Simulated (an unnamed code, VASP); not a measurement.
Two plane-wave programs on Ir2C3

```
Ir C
1.0
     2.59457    1.49798    4.76609
    -2.59457    1.49798    4.76609
     0.00000   -2.99596    4.76609
Ir C
4 6
Direct
  0.84620 0.84620 0.84620
  0.65380 0.65380 0.65380
  0.15380 0.15380 0.15380
  0.34620 0.34620 0.34620
  0.10423 0.39577 0.75000
  0.75000 0.10423 0.39577
  0.39577 0.75000 0.10423
  0.89577 0.60423 0.25000
  0.25000 0.89577 0.60423
  0.60423 0.25000 0.89577
```

Alike in both runs: functional PBE; k mesh 6 × 6 × 6; occupations gaussian, width 0.1 eV; no spin polarisation.

The unnamed code relaxed the structure, and its values are those at the end. VASP's run is a single point on that final structure, the one shown.

|  | VASP | unnamed code |
| --- | --- | --- |
| version | VASP 6.6.1 | unnamed code |
| potentials or method | VASP PAW PBE potentials, release 64 (Ir, C) | scalar-relativistic, plane waves, PAW |
| plane-wave cutoff (eV) | 520 | 420 |
| valence electrons in the cell | 60 | 92 |

VASP gave:

| Item | Value |
| --- | --- |
| gap on the k mesh at the Fermi level (eV) | none |
| pressure (GPa) | 2.1 |
| rms of the force components (eV/Å) | 0.070 |

Task: Which values does the unnamed code return?

Result: gap on the k mesh at the Fermi level (eV): none; pressure (GPa): 0.3; rms of the force components (eV/Å): 0.001.

A gap of «none» marks a metal or a gap that the smearing closes. VASP's potentials hold 60 valence electrons a cell and the unnamed code's 92, so a difference there can come from the potentials and not from the codes.

Neither program's run includes spin-orbit coupling.

How long it took:

- unnamed code: 124 s of wall time on 1 thread of an Arm Neoverse V1, started by `dft run input.yaml --threads 1 --pin off --max-ram 2560MiB --backend cpu --events-out ev --progress --plain --runs-dir out`.

Each run was timed once on a host shared with other jobs, which can slow it. The unnamed code's time covers its whole relaxation, of 9 steps. The unnamed code was a development build.
